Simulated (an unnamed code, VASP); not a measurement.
Two plane-wave programs on Te

```
Te
1.0
     3.14622    0.00000    0.00000
     0.00000    3.14622    0.00000
     0.00000    0.00000    3.14622
Te
1
Direct
  0.00000 0.00000 0.00000
```

Alike in both runs: task relaxation of cell and atoms; functional BLYP; k mesh 10 × 10 × 10; occupations fermi-dirac, width 0.1 eV; no spin polarisation.

|  | VASP | unnamed code |
| --- | --- | --- |
| version | VASP 6.6.1 | unnamed code |
| potentials or method | VASP PAW PBE potentials, release 64 (Te), cutoff 600 eV | plane waves (420 eV) with PAW, scalar-relativistic |
| valence electrons in the cell | 6 | 16 |

```tsv
	VASP	unnamed code	unnamed code less VASP
relaxed volume (Å³/atom)	35.84	35.76	-0.086
relaxed cell length with the largest relative difference (Å)	3.297	3.295	-0.0026
```

VASP's potentials were made for PBE, not for BLYP. VASP's potentials hold 6 valence electrons a cell and the unnamed code's 16, so a difference there can come from the potentials and not from the codes.

Spin-orbit coupling is off throughout. Noted on VASP's run: the volume moved by over 15 %.

Cost of the runs:

- unnamed code: 5 s of wall time on 2 threads of an Intel Xeon Platinum 8488C (Sapphire Rapids).

Each run was timed once on a host shared with other jobs, which can slow it. The unnamed code's time covers its whole relaxation, of 6 steps. The unnamed code was a development build. These times show the scale of the cost.
